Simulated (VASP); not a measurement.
Write the native input for VASP 6.6.1 that does the following.

- Task: single point
- Functional: PBE
- Potentials or basis: VASP PAW PBE potentials, release 64 (Al)
- Cutoff: 500 eV
- k mesh: 16 × 16 × 16
- Occupations: gaussian, width 0.05 eV
- Spin: non-collinear spin, zero start, spin-orbit coupling
- Starting moments: [[0.0, 0.0, 0.0]] μB
- Dipole correction: no
- Further INCAR settings: ALGO = Normal; EDIFF = 1e-06; NBANDS = 14

The structure of Al lies in POSCAR:

```
Al
1.0
    0.0000000000      2.0200000000      2.0200000000
    2.0200000000      0.0000000000      2.0200000000
    2.0200000000      2.0200000000      0.0000000000
Al
1
Direct
    0.0000000000      0.0000000000      0.0000000000
```

The input as run:

INCAR

```
SYSTEM = Al
PREC = Accurate
ENCUT = 500
EDIFF = 1E-6
ISMEAR = 0
SIGMA = 0.05
LREAL = .False.
LASPH = .True.
NELM = 200
ALGO = Normal
ISIF = 2
LWAVE = .False.
LCHARG = .False.
MAGMOM = 0 0 0
LORBIT = 11
LSORBIT = .True.
GGA_COMPAT = .False.
LORBMOM = .True.
GGA = PE
NBANDS = 14
```

KPOINTS

```
regular mesh
0
Gamma
  16 16 16
  0 0 0
```

Potentials or basis: VASP PAW PBE potentials, release 64 (Al).

Run with:

```bash
$ cat potpaw_PBE.64/Al/POTCAR > POTCAR
$ mpirun -np 1 vasp_ncl > vasp.out
```

It gave:

| Quantity | Value |
| --- | --- |
| Pressure | 0.0 GPa |
| Net moment | 0.00 μB per cell |
| Valence electrons inside the program's atomic spheres | Al 0.77 |

Wall time 58 s on 1 thread of Intel Xeon 8481C, with other jobs on the host, peak memory 0.21 GiB.
